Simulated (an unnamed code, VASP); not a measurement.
## Two plane-wave programs on Al

INCAR

```
SYSTEM = Al
PREC = Accurate ; ENCUT = 400
EDIFF = 1E-6 ; ISMEAR = 1
SIGMA = 0.1 ; LREAL = .FALSE.
LASPH = .TRUE. ; NELM = 120
ALGO = Normal ; ISIF = 2
LWAVE = .FALSE. ; LCHARG = .FALSE.
LDIPOL = .TRUE. ; IDIPOL = 3
DIPOL = 0.5 0.5 0.675 ; GGA = PE
IVDW = 12 ; NBANDS = 30
GGA_COMPAT = .FALSE. ; NELMDL = -8
```

KPOINTS

```
Automatic mesh
0
G
  9 9 1
  0 0 0
```

Contents of POSCAR:

```
Al
1.0
    4.8111003134      0.0000000000      0.0000000000
   -2.4055501567      4.1665350613      0.0000000000
    0.0000000000      0.0000000000     29.3411004463
Al
12
Direct
    0.9831485860      0.3990741729      0.5287179147
    0.3237946720      1.0556088883      0.5555585645
    0.6504707496      0.7199646717      0.5551442598
    0.3183797965      0.3800877927      0.6359787093
    0.6601519430      1.0504573705      0.6359611260
    0.9888544414      0.7089611548      0.6323724321
    0.6590947990      0.3769692997      0.7179450924
    0.9902709261      1.0437391507      0.7157754649
    0.3218317297      0.7083271818      0.7178216928
    0.9913460544      0.3750133130      0.8005694804
    0.3265067982      1.0441978180      0.7994827619
    0.6558863430      0.7089706416      0.7994607999
```

Input for the unnamed code:

```yaml
crystal:
  lattice:
    - [4.8111003134, 0.0, 0.0]
    - [-2.4055501567, 4.1665350613, 0.0]
    - [0.0, 0.0, 29.3411004463]
  atoms:
    - { symbol: Al, position: [0.983148586, 0.3990741729, 0.5287179147] }
    - { symbol: Al, position: [0.323794672, 1.0556088883, 0.5555585645] }
    - { symbol: Al, position: [0.6504707496, 0.7199646717, 0.5551442598] }
    - { symbol: Al, position: [0.3183797965, 0.3800877927, 0.6359787093] }
    - { symbol: Al, position: [0.660151943, 1.0504573705, 0.635961126] }
    - { symbol: Al, position: [0.9888544414, 0.7089611548, 0.6323724321] }
    - { symbol: Al, position: [0.659094799, 0.3769692997, 0.7179450924] }
    - { symbol: Al, position: [0.9902709261, 1.0437391507, 0.7157754649] }
    - { symbol: Al, position: [0.3218317297, 0.7083271818, 0.7178216928] }
    - { symbol: Al, position: [0.9913460544, 0.375013313, 0.8005694804] }
    - { symbol: Al, position: [0.3265067982, 1.044197818, 0.7994827619] }
    - { symbol: Al, position: [0.655886343, 0.7089706416, 0.7994607999] }
basis:
  ecutwfc: 420
kpoints:
  mp_grid: { grid: [9, 9, 1] }
hamiltonian:
  xc: pbe
  dispersion: d3bj
  pseudopotentials: { kind: paw, paw: { folder: soft_1 } }
scf:
  occupations: { method: methfessel_paxton, width: 0.1 }
  n_extra_bands: 10
  max_iter: 160
output:
  forces: true
  eigenvalues: true
efield:
  axis: 3
  dipole_correction: true
```

Alike in both runs: task single point; functional PBE; dispersion D3(BJ); k mesh 9 × 9 × 1; occupations methfessel-paxton of order 1, width 0.1 eV; no spin polarisation.

|  | VASP | unnamed code |
| --- | --- | --- |
| version | VASP 6.6.1 | unnamed code |
| potentials or method | VASP PAW PBE potentials, release 64 (Al) | scalar-relativistic, plane waves, PAW |
| plane-wave cutoff (eV) | 400 | 420 |
| valence electrons in the cell | 36 | 36 |

```tsv
	VASP	unnamed code	unnamed code less VASP
gap on the k mesh at the Fermi level (eV)	none	none	-
rms of the force components (eV/Å)	0.129	0.129	+0.0002
```

Atom by atom the forces differ by 0.000 eV/Å (rms over components). A gap of «none» marks a metal or a gap that the smearing closes.

How long it took:

|  | unnamed code | VASP |
| --- | --- | --- |
| wall time | 3.2 s | not given |
| run on | 2 threads | 1 core |
| processor | AMD EPYC 7R13 (Zen 3) | virtual AMD Turin |
| GPUs | 1 NVIDIA H100 GPU | none |
| launch command | not recorded | `mpirun -np 1 vasp_std > vasp.out` |

Each time is that of a single run on a shared host, so it is rough. A run may also have computed things that aren't shown. The unnamed code was a development build.
